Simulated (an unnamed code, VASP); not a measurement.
**Two plane-wave programs on CO2**

```
CELL_PARAMETERS angstrom
6.09693 0.00000 0.00000
0.00000 6.09693 0.00000
0.00000 0.00000 6.55420
ATOMIC_POSITIONS crystal
C 0.00000 0.00000 0.00000
C 0.50000 0.00000 0.50000
C 0.50000 0.50000 0.00000
C 0.00000 0.50000 0.50000
O 0.11148 0.11148 0.11148
O 0.38852 0.88852 0.61148
O 0.61148 0.38852 0.88852
O 0.88852 0.61148 0.38852
O 0.88852 0.88852 0.88852
O 0.61148 0.11148 0.38852
O 0.38852 0.61148 0.11148
O 0.11148 0.38852 0.61148
```

Alike in both runs: task single point; functional PBE; k mesh 4 × 4 × 4; occupations gaussian, width 0.05 eV; no spin polarisation.

```csv
,VASP,unnamed code
version,VASP 6.6.1,unnamed code
potentials or method,"VASP PAW PBE potentials, release 64 (C, O)","scalar-relativistic, plane waves, PAW"
plane-wave cutoff (eV),520,520
valence electrons in the cell,64,64
```

VASP gave:

```
gap on the k mesh at the Fermi level (eV)                     : 6.28
least direct gap on the mesh (eV)                             : 6.28
pressure (GPa)                                                : -6.4
traceless stress, the component that is largest in VASP (GPa) : -0.71
rms of the force components (eV/Å)                            : 1.355
```

Task: What did the unnamed code give for the same quantities?

Result: gap on the k mesh at the Fermi level (eV): 6.30; least direct gap on the mesh (eV): 6.30; pressure (GPa): -7.2; traceless stress, the component that is largest in VASP (GPa): -0.81; rms of the force components (eV/Å): 1.586.

Atom by atom the forces differ by 0.230 eV/Å (rms over components).

Noted on VASP's run: the standard files for N, O and F lose accuracy on very short bonds.

How long it took:

|  | VASP | unnamed code |
| --- | --- | --- |
| wall time | not given | 5.4 s |
| run on | 1 core | 2 threads |
| processor | Intel Xeon Platinum 8375C (Ice Lake) | Intel Xeon 6975P-C (Granite Rapids) |
| launch command | `mpirun -np 1 vasp_std > vasp.out` | `dft run input.yaml --threads 2 --pin off --max-ram 4096MiB --backend cpu --events-out ev --progress --plain --runs-dir out` |

Each run was timed once on a shared host, so it is rough. A run may also have computed things that aren't shown. The unnamed code was a development build.
